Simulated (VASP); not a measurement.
Input of a VASP 6.6.1 run:

INCAR

```
SYSTEM = CrSiC
PREC     = Accurate       ! precision mode
ENCUT    = 520            ! plane-wave cutoff, eV
EDIFF    = 1E-6           ! SCF threshold, eV
ISMEAR   = -1             ! smearing method
SIGMA    = 0.1            ! smearing width, eV
LREAL    = .False.        ! projectors in reciprocal space
LASPH    = .True.         ! aspherical terms in the spheres
NELM     = 200            ! most SCF steps
ALGO     = Normal         ! electronic algorithm
ISIF     = 2              ! what is computed and relaxed
LWAVE    = .False.        ! write WAVECAR
LCHARG   = .False.        ! write CHGCAR
ISPIN    = 2              ! spin polarisation
MAGMOM   = 2.1 0 0        ! initial moments
LORBIT   = 11             ! projections on sites
LMAXMIX  = 4              ! l up to which the mixer works
GGA      = RE             ! functional
NBANDS   = 21             ! bands
ISYM     = 0            
GGA_COMPAT= .False.
```

File KPOINTS:

```
Automatic mesh
0
Gamma
  6 6 6
  0 0 0
```

Contents of POSCAR:

```
CrSiC
1.0
    3.4462990000     -0.0679520000     -0.0328670000
   -1.7819980000      2.8952650000     -0.0238230000
   -0.0320590000     -0.0453410000      3.1331820000
Cr C Si
1 1 1
Direct
    0.0016220000      0.9934790000      0.9676560000
    0.6391750000      0.2989120000      0.5253690000
    0.2247110000      0.6080640000      0.5267620000
```

Potentials or basis: VASP PAW PBE potentials, release 64 (Cr_pv, C, Si).

The run is started by

```sh
$ cat potpaw_PBE.64/Cr_pv/POTCAR potpaw_PBE.64/C/POTCAR potpaw_PBE.64/Si/POTCAR > POTCAR
$ mpirun -np 1 vasp_std > vasp.out
```

What does it give for the site moments?

Cr +2.40; C +0.01; Si -0.04 μB.

Predict the pressure.

19.3 GPa.

Stress tensor (GPa, compression positive):
```
26.71  3.00 -4.13
 3.00 11.27 -1.47
-4.13 -1.47 19.86
```

Caveat: the k points lie up to 0.36 Å⁻¹ apart; the PAW data sets were made with another functional, which shifts forces and pressure a little.

Time and hardware: the revPBE single point behind this (3 atoms in its input) needed 2.6 min (wall time) on one MPI rank of Intel Xeon 8259CL. The host was shared with other jobs, which can slow a run.
